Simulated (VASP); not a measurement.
Set up this calculation in VASP 6.6.1, as the native input.

| Item | Value |
| --- | --- |
| Task | single point |
| Functional | PBE |
| Potentials or basis | VASP PAW PBE potentials, release 64 (Sc_sv, Te, Br) |
| Cutoff | 520 eV |
| k mesh | 12 × 12 × 10 |
| Occupations | gaussian, width 0.1 eV |
| Spin | no spin polarisation |
| Dipole correction | no |
| k mesh for the DOS | 18 × 18 × 15 |
| Occupations for the DOS | tetrahedron |
| Further INCAR settings | ALGO = Normal; EDIFF = 1e-06 |

Crystal: ScTeBr.

```xyz
3
Lattice="4.1227 0.0000 0.0000 0.0000 4.1227 0.0000 0.0000 0.0000 5.3288" Properties=species:S:1:pos:R:3 pbc="T T T"
Sc    2.0613    2.0613    2.6644
Te    0.0000    0.0000    2.6644
Br    2.0613    2.0613    0.0000
```

The input as run:

POSCAR

```
ScTeBr
1.0
    4.1226789477      0.0000000000      0.0000000000
    0.0000000000      4.1226789477      0.0000000000
    0.0000000000      0.0000000000      5.3288264064
Sc Te Br
1 1 1
Direct
    0.5000000000      0.5000000000      0.5000000000
    0.0000000000      0.0000000000      0.5000000000
    0.5000000000      0.5000000000      0.0000000000
```

INCAR.step1

```
PREC = Accurate
ENCUT = 520
EDIFF = 1E-6
ISMEAR = 0
SIGMA = 0.1
LREAL = False
LASPH = True
NELM = 100
ALGO = Normal
ISIF = 2
LWAVE = False
LCHARG = True
LMAXMIX = 4
GGA = PE
NBANDS = 19
```

KPOINTS.step1

```
Automatic mesh
0
Gamma
  12 12 10
```

INCAR.step2

```
PREC = Accurate
ENCUT = 520
EDIFF = 1E-6
ISMEAR = -5
SIGMA = 0.1
LREAL = False
LASPH = True
NELM = 100
ALGO = Normal
ISIF = 2
LWAVE = False
LCHARG = False
LMAXMIX = 4
GGA = PE
LORBIT = 11
NEDOS = 1001
ICHARG = 11
```

KPOINTS.step2

```
Automatic mesh
0
Gamma
  18 18 15
```

Potentials or basis: VASP PAW PBE potentials, release 64 (Sc_sv, Te, Br).

The run is started by

```console
$ cat potpaw_PBE.64/Sc_sv/POTCAR potpaw_PBE.64/Te/POTCAR potpaw_PBE.64/Br/POTCAR > POTCAR
$ cp INCAR.step1 INCAR
$ cp KPOINTS.step1 KPOINTS
$ mpirun -np 1 vasp_std > vasp.out
$ cp INCAR.step2 INCAR
$ cp KPOINTS.step2 KPOINTS
$ mpirun -np 1 vasp_std > vasp.out
```

It gave:

```json
{
  "Valence electrons inside the program's atomic spheres": "Sc 9.26; Te 3.48; Br 4.90"
}
```

It took 3.9 min on 1 thread of AMD EPYC 9R45 96-Core Processor (Zen 5), with other jobs on the host, peak memory 0.8 GiB.
